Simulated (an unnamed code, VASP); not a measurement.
**P in VASP and in the unnamed code**

```xyz
16
Lattice="3.3136 0.0000 0.0000 0.0000 4.2288 0.0000 0.0000 0.0000 59.5135" Properties=species:S:1:pos:R:3 pbc="T T T"
P     0.0000    2.4322   19.1265
P     1.6568    3.9110   19.1265
P     1.6568    0.3137   21.2850
P     0.0000    1.8007   21.2850
P     1.6568    2.4292   24.2220
P     0.0000    3.9140   24.2220
P     0.0000    0.3142   26.3871
P     1.6568    1.8002   26.3871
P     0.0000    2.4286   29.3265
P     1.6568    3.9146   29.3265
P     1.6568    0.3148   31.4916
P     0.0000    1.7996   31.4916
P     1.6568    2.4281   34.4285
P     0.0000    3.9151   34.4285
P     0.0000    0.3178   36.5871
P     1.6568    1.7966   36.5871
```

Alike in both runs: functional PBE; dispersion D3(BJ); k mesh 10 × 8 × 1; occupations gaussian, width 0.05 eV; no spin polarisation.

The unnamed code relaxed the structure, and its values are those at the end. VASP's run is a single point on that final structure, the one shown.

```csv
,VASP,unnamed code
version,VASP 6.6.1,unnamed code
potentials or method,"VASP PAW PBE potentials, release 64 (P)","plane-wave PAW, scalar-relativistic"
plane-wave cutoff (eV),400,420
valence electrons in the cell,80,80
```

```tsv
	VASP	unnamed code	unnamed code less VASP
rms of the force components (eV/Å)	0.034	0.001	-0.0334
```

The unnamed code's warnings: slab cell height set.

Time and hardware:

- unnamed code: 49 s of wall time on 8 threads of an AMD EPYC 9R45 (Zen 5), started by `dft run input.yaml --threads 8 --pin off --max-ram 30720MiB --backend cpu --events-out ev --progress --plain --runs-dir out`.

Each time is that of a single run on a host shared with other jobs, which can slow it. The unnamed code's time covers its whole relaxation, of 8 steps. The unnamed code was a development build.
